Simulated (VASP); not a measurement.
# TePt (F-43m) in VASP: notebook

Runs on TePt. Level: PBE+U. Tasks: single point.

Program: VASP 6.6.1. These are calculated values, not measurements. Logs are shortened: lines on timing, memory, paths and dates and some standing lists are left out, and cuts for length are marked.

### 1 The cell of the first run

Symmetry: F-43m, No. 216, cubic system. The conventional cell has a = 6.490 Å, b = 6.490 Å, c = 6.490 Å, α = 90.00°, β = 90.00°, γ = 90.00°. Within 3.7 Å of Pt (site symmetry -43m) lie 4 Te at 2.81 Å. Te (site symmetry -43m) has 4 Pt at 2.81 Å within 3.7 Å.

### 2 Single point, PBE+U, collinear spin, zero start

INCAR

```
SYSTEM = TePt
ALGO = Normal
EDIFF = 1E-6
ENCUT = 500
GGA = PE
GGA_COMPAT = .FALSE.
ISIF = 2
ISMEAR = 0
ISPIN = 2
LASPH = .TRUE.
LCHARG = .TRUE.
LDAU = .TRUE.
LDAUJ = 0 0
LDAUL = 2 -1
LDAUPRINT = 1
LDAUTYPE = 2
LDAUU = 5 0
LELF = .TRUE.
LMAXMIX = 4
LORBIT = 11
LREAL = .FALSE.
LVHAR = .TRUE.
LWAVE = .FALSE.
MAGMOM = 0 0
NBANDS = 19
NELM = 200
PREC = Accurate
SIGMA = 0.05
```

KPOINTS

```
k-points
0
G
  5 5 5
  0 0 0
```

POSCAR

```
TePt
1.0
    0.0000000000      3.2450425500      3.2450425500
    3.2450425500      0.0000000000      3.2450425500
    3.2450425500      3.2450425500      0.0000000000
Pt Te
1 1
Direct
    0.0000000000      0.0000000000      0.0000000000
    0.2500000000      0.2500000000      0.2500000000
```

Potentials or basis: VASP PAW PBE potentials, release 64 (Pt, Te).

The run is started by

```sh
$ cat potpaw_PBE.64/Pt/POTCAR potpaw_PBE.64/Te/POTCAR > POTCAR
$ mpirun -np 1 vasp_std > vasp.out
```

OUTCAR:

```text
SYSTEM = TePt
   EDIFF = 1E-6
   ENCUT = 500
   GGA = PE
   ISIF = 2
   ISMEAR = 0
   ISPIN = 2
   LASPH = .TRUE.
   LORBIT = 11
   LREAL = .FALSE.
   NELM = 200
   PREC = Accurate

 ion  position               nearest neighbor table
   1  0.000  0.000  0.000-   2 2.81   2 2.81   2 2.81   2 2.81
   2  0.250  0.250  0.250-   1 2.81   1 2.81   1 2.81   1 2.81

  LATTYP: Found a face centered cubic cell.
 ALAT       =     6.4900851000

  Lattice vectors:

 A1 = (   0.0000000000,   3.2450425500,   3.2450425500)
 A2 = (   3.2450425500,   0.0000000000,   3.2450425500)
 A3 = (   3.2450425500,   3.2450425500,   0.0000000000)

Analysis of symmetry for initial positions (statically):
=====================================================================
 Subroutine PRICEL returns:
 Original cell was already a primitive cell.

 Routine SETGRP: Setting up the symmetry group for a
 face centered cubic supercell.

 Subroutine GETGRP returns: Found 24 space group operations
 (whereof 24 operations were pure point group operations)
 out of a pool of 48 trial point group operations.

The static configuration has the point symmetry T_d .

Analysis of symmetry for dynamics (positions and initial velocities):
=====================================================================
 Subroutine PRICEL returns:
 Original cell was already a primitive cell.

 Routine SETGRP: Setting up the symmetry group for a
 face centered cubic supercell.

 Subroutine GETGRP returns: Found 24 space group operations
 (whereof 24 operations were pure point group operations)
 out of a pool of 48 trial point group operations.

The dynamic configuration has the point symmetry T_d .

Analysis of structural, dynamic, and magnetic symmetry:
=====================================================================
 Subroutine PRICEL returns:
 Original cell was already a primitive cell.

 Routine SETGRP: Setting up the symmetry group for a
 face centered cubic supercell.

 Subroutine GETGRP returns: Found 24 space group operations
 (whereof 24 operations were pure point group operations)
 out of a pool of 48 trial point group operations.

The overall configuration has the point symmetry T_d .

 Subroutine INISYM returns: Found 24 space group operations
 (whereof 24 operations are pure point group operations),
 and found     1 'primitive' translations

----------------------------------------------------------------------------------------

                                     Primitive cell

  volume of cell :      68.3426

  direct lattice vectors                    reciprocal lattice vectors
     0.000000000  3.245042550  3.245042550    -0.154081185  0.154081185  0.154081185
     3.245042550  0.000000000  3.245042550     0.154081185 -0.154081185  0.154081185
     3.245042550  3.245042550  0.000000000     0.154081185  0.154081185 -0.154081185

  length of vectors
     4.589183185  4.589183185  4.589183185     0.266876440  0.266876440  0.266876440

  position of ions in fractional coordinates (direct lattice)
     0.000000000  0.000000000  0.000000000
     0.250000000  0.250000000  0.250000000

  ion indices of the primitive-cell ions
   primitive index   ion index
                 1           1
                 2           2

----------------------------------------------------------------------------------------

 KPOINTS: k-points

Automatic generation of k-mesh.
 Grid dimensions read from file:
 generate k-points for:    5    5    5

 Generating k-lattice:

  Cartesian coordinates                     Fractional coordinates (reciprocal lattice)
    -0.030816237  0.030816237  0.030816237     0.200000000  0.000000000  0.000000000
     0.030816237 -0.030816237  0.030816237     0.000000000  0.200000000  0.000000000
     0.030816237  0.030816237 -0.030816237     0.000000000  0.000000000  0.200000000

  Length of vectors
     0.053375288  0.053375288  0.053375288

  Shift w.r.t. Gamma in fractional coordinates (k-lattice)
     0.000000000  0.000000000  0.000000000

 Subroutine IBZKPT returns following result:
 ===========================================

 Found     10 irreducible k-points:

 Following reciprocal coordinates:
            Coordinates               Weight
  0.000000  0.000000  0.000000      1.000000
  0.200000  0.000000  0.000000      8.000000
  0.400000  0.000000  0.000000      8.000000
  0.200000  0.200000  0.000000      6.000000
  0.400000  0.200000  0.000000     24.000000
 -0.400000  0.200000  0.000000     24.000000
 -0.200000  0.200000  0.000000     12.000000
  0.400000  0.400000  0.000000      6.000000
 -0.400000  0.400000  0.000000     12.000000
 -0.400000  0.400000  0.200000     24.000000
   k-points           NKPTS =     10   k-points in BZ     NKDIM =     10   number of bands    NBANDS=     19
   number of dos      NEDOS =    301   number of ions     NIONS =      2
   total plane-waves  NPLWV =  46656
   dimension x,y,z NGX =    36 NGY =   36 NGZ =   36
   dimension x,y,z NGXF=    72 NGYF=   72 NGZF=   72
   ions per type =               1   1
   NGX,Y,Z   is equivalent  to a cutoff of  13.04, 13.04, 13.04 a.u.
   NGXF,Y,Z  is equivalent  to a cutoff of  26.08, 26.08, 26.08 a.u.
 SYSTEM =  TePt
   PREC   = accura    normal or accurate (medium, high low for compatibility)
   ISTART =      0    job   : 0-new  1-cont  2-samecut
   ICHARG =      2    charge: 1-file 2-atom 10-const
   ISPIN  =      2    spin polarized calculation?
   LNONCOLLINEAR =      F non collinear calculations
   LSORBIT =      F    spin-orbit coupling
   LASPH  =      T    aspherical Exc in radial PAW
   ENCUT  =  500.0 eV  36.75 Ry    6.06 a.u.   8.37  8.37  8.37*2*pi/ulx,y,z
   NELM   =    200;   NELMIN=  2; NELMDL= -5     # of ELM steps
   EDIFF  = 0.1E-05   stopping-criterion for ELM
   LREAL  =      F    real-space projection
   EDIFFG = 0.1E-04   stopping-criterion for IOM
   NSW    =      0    number of steps for IOM
   IBRION =     -1    ionic relax: 0-MD 1-quasi-New 2-CG
   NFREE  =      0    steps in history (QN), initial steepest desc. (CG)
   ISIF   =      2    stress and relaxation
   ISYM   =      2    0-nonsym 1-usesym 2-fastsym
   POTIM  = 0.5000    time-step for ionic-motion
   TEBEG  =    0.0;   TEEND  =   0.0 temperature during run
   PSTRESS=    0.0 pullay stress
   NELECT =      16.0000    total number of electrons
   NUPDOWN=      -1.0000    fix difference up-down
   EMIN   =  10.00;   EMAX   =-10.00  energy-range for DOS
   EFERMI =   0.00;   METHOD = LEGACY
   ISMEAR =     0;   SIGMA  =   0.05  broadening in eV -4-tet -1-fermi 0-gaus
   EFERMI_NEDOS =   21; number of points for ismear=-14 and -15
   IALGO  =     38    algorithm
   IMIX   =      4    mixing-type and parameters
     AMIX     =   0.40;   BMIX     =  1.00
     AMIX_MAG =   1.60;   BMIX_MAG =  1.00
  volume/ion in A,a.u.               =      34.17       230.60
  Fermi-wavevector in a.u.,A,eV,Ry     =   1.008984  1.906704 13.851403  1.018049
  Thomas-Fermi vector in A             =   2.141885
   LORBIT       =     11    0 simple, 1 ext, 2 COOP (PROOUT), +10 PAW based schemes
 LDA+U is selected, type is set to LDAUTYPE =  2
   angular momentum for each species LDAUL =     2   -1
   U (eV)           for each species LDAUU =   5.0  0.0
   J (eV)           for each species LDAUJ =   0.0  0.0
   GGA     = PE    functional components
   LHFCALC =     F    Hartree Fock is set to
   AEXX    =    0.0000 exact exchange contribution
   IVDW    =     0    specifies the selected vdW correction
   LEPSILON=     F    determine dielectric tensor
   LRPA    =     F    only Hartree local field effects (RPA)
 spin polarized calculation
 Gauss-broadening in eV      SIGMA  =   0.05
  energy-cutoff  :      500.00
  volume of cell :       68.34
 maximum number of plane-waves:      1807
 NGX is ok and might be reduce to    36
   NGX = 17   NGY = 17   NGZ = 17

 number of electron      16.0000001 magnetization       0.0000441

atom =   1  type =  1  l = 2

 onsite density matrix

spin component  1

  0.8355 -0.0000  0.0000 -0.0000  0.0000
 -0.0000  0.8355 -0.0000  0.0000 -0.0000
  0.0000 -0.0000  0.9072  0.0000 -0.0000
 -0.0000  0.0000  0.0000  0.8355  0.0000
  0.0000 -0.0000 -0.0000  0.0000  0.9072

spin component  2

  0.8355 -0.0000  0.0000 -0.0000  0.0000
 -0.0000  0.8355 -0.0000  0.0000 -0.0000
  0.0000 -0.0000  0.9072  0.0000 -0.0000
 -0.0000  0.0000  0.0000  0.8355  0.0000
  0.0000 -0.0000 -0.0000  0.0000  0.9072

 occupancies and eigenvectors

  o =  0.8355  v =  0.0000  0.1271 -0.0000 -0.9919  0.0000  0.0000  0.0000  0.0000  0.0000  0.0000      0.0000  0.0000  0.0000  0.0000  0.0000  0.0000  0.0000  0.0000  0.0000  0.0000
  o =  0.8355  v =  1.0000  0.0000  0.0000  0.0000  0.0000  0.0000  0.0000  0.0000  0.0000  0.0000      0.0000  0.0000  0.0000  0.0000  0.0000  0.0000  0.0000  0.0000  0.0000  0.0000
  o =  0.8355  v =  0.0000 -0.9919 -0.0000 -0.1271 -0.0000  0.0000  0.0000  0.0000  0.0000  0.0000      0.0000  0.0000  0.0000  0.0000  0.0000  0.0000  0.0000  0.0000  0.0000  0.0000
  o =  0.8355  v =  0.0000  0.0000  0.0000  0.0000  0.0000  1.0000  0.0000  0.0000  0.0000  0.0000      0.0000  0.0000  0.0000  0.0000  0.0000  0.0000  0.0000  0.0000  0.0000  0.0000
  o =  0.8355  v =  0.0000  0.0000  0.0000  0.0000  0.0000  0.0000  0.9899 -0.0000  0.1417  0.0000      0.0000  0.0000  0.0000  0.0000  0.0000  0.0000  0.0000  0.0000  0.0000  0.0000
  o =  0.8355  v =  0.0000  0.0000  0.0000  0.0000  0.0000  0.0000 -0.1417 -0.0000  0.9899  0.0000      0.0000  0.0000  0.0000  0.0000  0.0000  0.0000  0.0000  0.0000  0.0000  0.0000
  o =  0.9072  v =  0.0000  0.0000 -0.9297  0.0000  0.3684  0.0000  0.0000  0.0000  0.0000  0.0000      0.0000  0.0000  0.0000  0.0000  0.0000  0.0000  0.0000  0.0000  0.0000  0.0000
  o =  0.9072  v =  0.0000  0.0000 -0.3684 -0.0000 -0.9297  0.0000  0.0000  0.0000  0.0000  0.0000      0.0000  0.0000  0.0000  0.0000  0.0000  0.0000  0.0000  0.0000  0.0000  0.0000
  o =  0.9072  v =  0.0000  0.0000  0.0000  0.0000  0.0000  0.0000  0.0000 -0.7124  0.0000 -0.7017      0.0000  0.0000  0.0000  0.0000  0.0000  0.0000  0.0000  0.0000  0.0000  0.0000
  o =  0.9072  v =  0.0000  0.0000  0.0000  0.0000  0.0000  0.0000  0.0000  0.7017  0.0000 -0.7124      0.0000  0.0000  0.0000  0.0000  0.0000  0.0000  0.0000  0.0000  0.0000  0.0000

 number of electron      16.0000001 magnetization      -0.0000297

 Free energy of the ion-electron system (eV)
  ---------------------------------------------------
  ext. energy  EPLUGINS =         0.00000000
  ---------------------------------------------------
  free energy    TOTEN  =        -5.49189742 eV

  energy without entropy =       -5.48730160  energy(sigma->0) =       -5.48959951

 E-fermi :   3.3085     XC(G=0):  -8.6753

 val. band max:        3.2409243905   @ k =   0.2000   0.2000   0.0000
 cond. band min:       3.3315766326   @ k =   0.4000   0.2000   0.0000
 fundamental gap:      0.0906522422
 Fermi energy:         3.3085099699

 spin component 1

 k-point     1 :       0.0000    0.0000    0.0000
  band No.  band energies     occupation
      1      -8.0820      1.00000
      2      -0.6398      1.00000
      3      -0.6398      1.00000
      4      -0.6398      1.00000
      5       0.5434      1.00000
      6       0.5434      1.00000
[... 11 lines left out ...]
     18      14.4411      0.00000
     19      14.4411      0.00000
[... 180 lines left out ...]
      2      -0.7803      1.00000
      3      -0.4229      1.00000
      4      -0.0221      1.00000
      5       0.6338      1.00000
      6       0.6861      1.00000
[... 11 lines left out ...]
     18      17.0496      0.00000
     19      17.5167      0.00000
 Fermi energy:         3.3085099699

 spin component 2

 k-point     1 :       0.0000    0.0000    0.0000
  band No.  band energies     occupation
      1      -8.0820      1.00000
      2      -0.6398      1.00000
      3      -0.6398      1.00000
      4      -0.6398      1.00000
      5       0.5433      1.00000
      6       0.5433      1.00000
[... 11 lines left out ...]
     18      14.4411      0.00000
     19      14.4411      0.00000
[... 181 lines left out ...]
      3      -0.4230      1.00000
      4      -0.0221      1.00000
      5       0.6338      1.00000
      6       0.6861      1.00000
[... 11 lines left out ...]
     18      17.0496      0.00000
     19      17.5167      0.00000

------------------------ aborting loop because EDIFF is reached ----------------------------------------

  FORCE on cell =-STRESS in cart. coord.  units (eV):
  Direction    XX          YY          ZZ          XY          YZ          ZX
  --------------------------------------------------------------------------------------
  -------------------------------------------------------------------------------------
  Total       -4.7753433     -4.7753433     -4.7753433      0.0000000      0.0000000      0.0000000
  in kB     -111.9499746   -111.9499746   -111.9499746      0.0000000      0.0000000      0.0000000
  external PRESSURE =    -111.9499746 kB  Pullay stress =       0.0000000 kB

 VOLUME and BASIS-vectors are now :
 -----------------------------------------------------------------------------
  energy-cutoff  :      500.00
  volume of cell :       68.34
      direct lattice vectors                 reciprocal lattice vectors
     0.000000000  3.245042550  3.245042550    -0.154081185  0.154081185  0.154081185
     3.245042550  0.000000000  3.245042550     0.154081185 -0.154081185  0.154081185
     3.245042550  3.245042550  0.000000000     0.154081185  0.154081185 -0.154081185

 POSITION                                       TOTAL-FORCE (eV/Angst)
 -----------------------------------------------------------------------------------
      0.00000      0.00000      0.00000        -0.000000      0.000000     -0.000000
      1.62252      1.62252      1.62252         0.000000     -0.000000      0.000000
 -----------------------------------------------------------------------------------
    total drift:                               -0.000000     -0.000000     -0.000000

  FREE ENERGIE OF THE ION-ELECTRON SYSTEM (eV)
  ---------------------------------------------------
  free  energy   TOTEN  =        -5.4918974206 eV

  energy  without entropy=       -5.4873016047  energy(sigma->0) =       -5.48959951

 total charge

# of ion       s       p       d       tot
------------------------------------------
    1        0.536   0.260   8.583   9.379
    2        1.394   1.728   0.052   3.174
--------------------------------------------------
tot          1.930   1.988   8.635  12.553

 magnetization (x)

# of ion       s       p       d       tot
------------------------------------------
    1       -0.000  -0.000  -0.000  -0.000
    2       -0.000  -0.000  -0.000  -0.000
--------------------------------------------------
tot         -0.000  -0.000  -0.000  -0.000
```

It took 19 s on 1 thread of Intel Xeon 8481C, shared host; peak memory 0.24 GiB.

Results:

| Item | Value |
| --- | --- |
| Free energy | -5.4919 eV |
| Pressure | -11.2 GPa |
| Band gap on the k mesh | zero (filled and empty bands overlap) |
| Net moment | 0.00 μB per cell |
| Valence electrons inside the program's atomic spheres | Pt 9.38; Te 3.17 |

Levels at points of the mesh, in eV from the Fermi level:
Spin up:
| k point | band 5 | band 6 | band 7 | band 8 | band 9 | band 10 |
| --- | --- | --- | --- | --- | --- | --- |
| (0.00, 0.00, 0.00) | -2.77 | -2.77 | 1.42 | 1.73 | 1.73 | 1.73 |
Spin down:
| k point | band 5 | band 6 | band 7 | band 8 | band 9 | band 10 |
| --- | --- | --- | --- | --- | --- | --- |
| (0.00, 0.00, 0.00) | -2.77 | -2.77 | 1.42 | 1.73 | 1.73 | 1.73 |

Eigenvalues of the final occupation matrices:
```tsv
site	spin	trace	eigenvalues
site 1 d	1	4.32	0.84 0.84 0.84 0.91 0.91
site 1 d	2	4.32	0.84 0.84 0.84 0.91 0.91
```

Caveat: the cell stands under tension; spin-orbit coupling is left out, which moves the levels of the heavy elements; the U is typed as a test and isn't derived for this compound.

### 3 Single point, PBE+U, collinear spin

INCAR

```
PREC     = Accurate       # precision mode
ENCUT    = 500            # plane-wave cutoff, eV
EDIFF    = 1E-6           # SCF threshold, eV
ISMEAR   = 0              # smearing method
SIGMA    = 0.05           # smearing width, eV
LREAL    = F              # projectors in reciprocal space
LASPH    = T              # aspherical terms in the spheres
NELM     = 200            # most SCF steps
ALGO     = Normal         # electronic algorithm
ISIF     = 2              # what is computed and relaxed
LWAVE    = F              # write WAVECAR
LCHARG   = F              # write CHGCAR
ISPIN    = 2              # spin polarisation
MAGMOM   = 2 0            # initial moments
LORBIT   = 11             # projections on sites
LMAXMIX  = 4              # l up to which the mixer works
LDAU     = T              # DFT+U
LDAUTYPE = 2            
LDAUL    = 2 -1           # shell
LDAUU    = 5 0            # U, eV
LDAUJ    = 0 0          
LDAUPRINT= 1            
GGA      = PE             # functional
NBANDS   = 19             # bands
GGA_COMPAT= F
```

KPOINTS

```
regular mesh
0
Gamma
  5 5 5
```

POSCAR is that of step 2.

Potentials or basis: VASP PAW PBE potentials, release 64 (Pt, Te).

The run is started by

```sh
$ cat potpaw_PBE.64/Pt/POTCAR potpaw_PBE.64/Te/POTCAR > POTCAR
$ mpirun -np 1 vasp_std > vasp.out
```

Wall time 39 s (1 thread of AMD EPYC (Zen 4), shared host); peak memory 0.21 GiB.

It converged, with:

```
Free energy                                           : -5.4919 eV
Pressure                                              : -11.2 GPa
Band gap on the k mesh                                : zero (filled and empty bands overlap)
Net moment                                            : -0.03 μB per cell
Valence electrons inside the program's atomic spheres : Pt 9.38; Te 3.17
```

Levels at points of the mesh, in eV from the Fermi level:
Spin up:
```
           k point  band 5  band 6  band 7  band 8  band 9  band 10
(0.00, 0.00, 0.00)   -2.76   -2.76    1.43    1.74    1.74     1.74
```
Spin down:
| k point | band 3 | band 4 | band 5 | band 6 | band 7 | band 8 | band 9 | band 10 | band 11 | band 12 |
| --- | --- | --- | --- | --- | --- | --- | --- | --- | --- | --- |
| (0.00, 0.00, 0.00) | -3.96 | -3.96 | -2.77 | -2.77 | 1.42 | 1.72 | 1.72 | 1.72 | 6.01 | 6.01 |

Eigenvalues of the final occupation matrices:
```tsv
site	spin	trace	eigenvalues
site 1 d	1	4.31	0.83 0.83 0.83 0.91 0.91
site 1 d	2	4.33	0.84 0.84 0.84 0.91 0.91
```

Caveat: the cell stands under tension; spin-orbit coupling is left out, which moves the levels of the heavy elements; the U is typed as a test and isn't derived for this compound.

The gap in the log of VASP goes by the Fermi energy; the results here count the filled bands.